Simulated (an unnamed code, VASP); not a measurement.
# Two plane-wave programs on Ca4AlTl

INCAR

```
SYSTEM = Ca4AlTl
PREC = Accurate
ENCUT = 600
EDIFF = 1E-7
ISMEAR = 0
SIGMA = 0.1
LREAL = .False.
LASPH = .True.
NELM = 80
ALGO = Fast
ISIF = 3
LWAVE = .False.
LCHARG = .False.
GGA = PE
IBRION = 2
NSW = 100
EDIFFG = -0.01
```

Contents of KPOINTS:

```
Automatic mesh
0
Gamma
  8 8 8
  0 0 0
```

The input POSCAR:

```
Ca4AlTl
1.0
    0.0000000000      4.7251747744      4.7251747744
    4.7251747744      0.0000000000      4.7251747744
    4.7251747744      4.7251747744      0.0000000000
Ca Al Tl
4 1 1
Direct
    0.8736291310      0.3754569563      0.3754569563
    0.3754569563      0.3754569563      0.3754569563
    0.3754569563      0.8736291310      0.3754569563
    0.3754569563      0.3754569563      0.8736291310
    0.7500000000      0.7500000000      0.7500000000
    0.0000000000      0.0000000000      0.0000000000
```

Input for the unnamed code:

```yaml
crystal:
  lattice:
    - [0.0, 4.7251747744, 4.7251747744]
    - [4.7251747744, 0.0, 4.7251747744]
    - [4.7251747744, 4.7251747744, 0.0]
  atoms:
    - { symbol: Ca, position: [0.873629131, 0.3754569563, 0.3754569563] }
    - { symbol: Ca, position: [0.3754569563, 0.3754569563, 0.3754569563] }
    - { symbol: Ca, position: [0.3754569563, 0.873629131, 0.3754569563] }
    - { symbol: Ca, position: [0.3754569563, 0.3754569563, 0.873629131] }
    - { symbol: Al, position: [0.75, 0.75, 0.75] }
    - { symbol: Tl, position: [0.0, 0.0, 0.0] }
basis:
  ecutwfc: 420
kpoints:
  mp_grid: { grid: [8, 8, 8] }
hamiltonian:
  xc: pbe
scf:
  occupations: { method: gaussian, width: 0.1 }
output:
  forces: true
  stress: true
  eigenvalues: true
relax:
  adjacent_minimum: "off"
  f_tol: 0.01
  max_steps: 80
  cell: { stress_tol: 0.05 }
```

Alike in both runs: task relaxation of cell and atoms; functional PBE; k mesh 8 × 8 × 8; occupations gaussian, width 0.1 eV; no spin polarisation.

|  | VASP | unnamed code |
| --- | --- | --- |
| version | VASP 6.6.1 | unnamed code |
| potentials or method | VASP PAW PBE potentials, release 64 (Ca_sv, Al, Tl_d) | scalar-relativistic, plane waves, PAW |
| plane-wave cutoff (eV) | 600 | 420 |
| valence electrons in the cell | 56 | 56 |

```tsv
	VASP	unnamed code	unnamed code less VASP
gap on the k mesh at the Fermi level, each at its own relaxed structure (eV)	none	none	-
relaxed volume (Å³/atom)	35.61	35.54	-0.067
relaxed length of the cell vector where the two differ most in proportion (Å)	6.710	6.706	-0.0042
```

A gap of «none» marks a metal or a gap that the smearing closes.

Neither program's run includes spin-orbit coupling.

Time and hardware:

|  | unnamed code | VASP |
| --- | --- | --- |
| wall time | 63 s | not given |
| run on | 1 thread | 1 core |
| processor | Intel Xeon Platinum 8259CL (Skylake/Cascade Lake) | Intel Xeon Platinum 8124M (Skylake/Cascade Lake) |
| launch command | `dft run input.yaml --threads 1 --pin off --max-ram 2560MiB --backend cpu --events-out ev --progress --plain --runs-dir out` | `mpirun -np 1 vasp_std > vasp.out` |

Each time is that of a single run on a host shared with other jobs, which can slow it. The unnamed code's time covers its whole relaxation, of 4 steps. The unnamed code was a development build. These times show the scale of the cost.
